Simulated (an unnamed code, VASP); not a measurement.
## Al2Fe: VASP beside the unnamed code

```
Al Fe
1.0
     0.00000    3.53077    3.53077
     3.53077    0.00000    3.53077
     3.53077    3.53077    0.00000
Al Fe
4 2
Direct
  0.12500 0.12500 0.12500
  0.62500 0.12500 0.12500
  0.12500 0.12500 0.62500
  0.12500 0.62500 0.12500
  0.50000 0.50000 0.50000
  0.75000 0.75000 0.75000
```

Alike in both runs: functional PBE; k mesh 10 × 10 × 10; occupations gaussian, width 0.1 eV; collinear spin.

The unnamed code relaxed the structure, and its values are those at the end. VASP's run is a single point on that final structure, the one shown.

```csv
,VASP,unnamed code
version,VASP 6.6.1,unnamed code
potentials or method,"VASP PAW PBE potentials, release 64 (Al, Fe)","scalar-relativistic, plane waves, PAW"
plane-wave cutoff (eV),520,420
valence electrons in the cell,28,44
```

```tsv
	VASP	unnamed code	unnamed code less VASP
gap on the k mesh at the Fermi level (eV)	none	none	-
pressure (GPa)	0.1	0.0	-0.06
net moment per atom (μB)	0.72	0.72	+0.002
size of the moment on the site where the two differ most (μB)	2.35	2.40	+0.042
```

Site moments also hang on the region over which each program counts them. A gap of «none» marks a metal or a gap that the smearing closes. VASP's potentials hold 28 valence electrons a cell and the unnamed code's 44, so a difference there can come from the potentials and not from the codes.

Run times:

- unnamed code: 67 s of wall time on 1 thread of an Arm Neoverse V2, started by `dft run input.yaml --threads 1 --pin off --max-ram 2560MiB --backend cpu --events-out ev --progress --plain --runs-dir out`.

Each run was timed once on a shared host, so it is rough. The unnamed code's time covers its whole relaxation, of 4 steps. The unnamed code was a development build. These times show the scale of the cost.
